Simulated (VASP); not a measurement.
A run of VASP 6.6.1:

The input INCAR:

```
SYSTEM = CuB16P16
ALGO = Normal
EDIFF = 1E-6
ENCUT = 520
GGA = PE
GGA_COMPAT = .False.
ISIF = 2
ISMEAR = -1
LASPH = .True.
LCHARG = .False.
LREAL = Auto
LWAVE = .False.
NBANDS = 92
NELECT = 138.0
NELM = 120
PREC = Accurate
SIGMA = 0.01
```

The input KPOINTS:

```
Automatic mesh
0
Gamma
  1 1 1
  0.25 0.25 0.25
```

Contents of POSCAR:

```
CuB16P16
1.0
   -4.5480984000      4.5480984000     -4.5480984000
    4.5480984000      4.5480984000      4.5480984000
    4.5480984000     -4.5480984000     -4.5480984000
B P Cu
16 16 1
Direct
    0.0001498428     -0.0030189540     -0.0078263478
   -0.0078321744      0.2392647222      0.7346136135
   -0.0006035489      0.4965724796      0.4917922400
    0.0075821798      0.7468807183      0.2422118879
    0.2496008002     -0.0028034794      0.7420979502
    0.2494062134      0.2465087387      0.4917690435
    0.2466651777      0.4936680789      0.2480048585
    0.2456518971      0.7472241586     -0.0108328791
    0.4997626041      0.0010664897      0.5016558129
    0.4997606252      0.2558896923      0.2420422566
    0.4998816648      0.4927055888     -0.0108547564
    0.4997535893      0.7468042028      0.7681717045
    0.7538518736      0.0012739390      0.2432371516
    0.7499726699      0.2473679989     -0.0077250967
    0.7501442801      0.4968573239      0.7421317006
    0.7529529264      0.7467343934      0.5011488977
    0.0004007169     -0.0035477465      0.7429003735
    0.0004302897      0.2475679726      0.4916675725
   -0.0008189137      0.4957989695      0.2422715832
   -0.0008848753      0.7469256822     -0.0090312470
    0.2501372881     -0.0019753311      0.4933510234
    0.2484736258      0.2463108538      0.2421318545
    0.2381138016      0.4848823192     -0.0233142493
    0.2455757114      0.7468897331      0.7438305425
    0.4996835601      0.0109191789      0.2376055672
    0.4997933862      0.2464247475     -0.0092809118
    0.4997811833      0.4926021390      0.7439157429
    0.4996064949      0.7451160248      0.5307151006
    0.7539467484      0.0010607730     -0.0020121596
    0.7494526724      0.2476810968      0.7430240515
    0.7510758782      0.4975660817      0.4934269892
    0.7616280905      0.7463510464      0.2381312814
    0.5004101275      0.7517405516      0.2753864120
```

Potentials or basis: VASP PAW PBE potentials, release 64 (B, P, Cu).

Launch:

```sh
$ cat potpaw_PBE.64/B/POTCAR potpaw_PBE.64/P/POTCAR potpaw_PBE.64/Cu/POTCAR > POTCAR
$ mpirun -np 1 vasp_std > vasp.out
```

Hardware: 1 thread of Intel(R) Xeon(R) Processor (Emerald Rapids), on a shared host.

**Question.** How long does it take, and how much memory?

**Answer.** Wall time 2.6 min on 1 thread of Intel(R) Xeon(R) Processor (Emerald Rapids), with other jobs on the host, peak memory 0.48 GiB. Counts: scf iterations 18, k points 1.
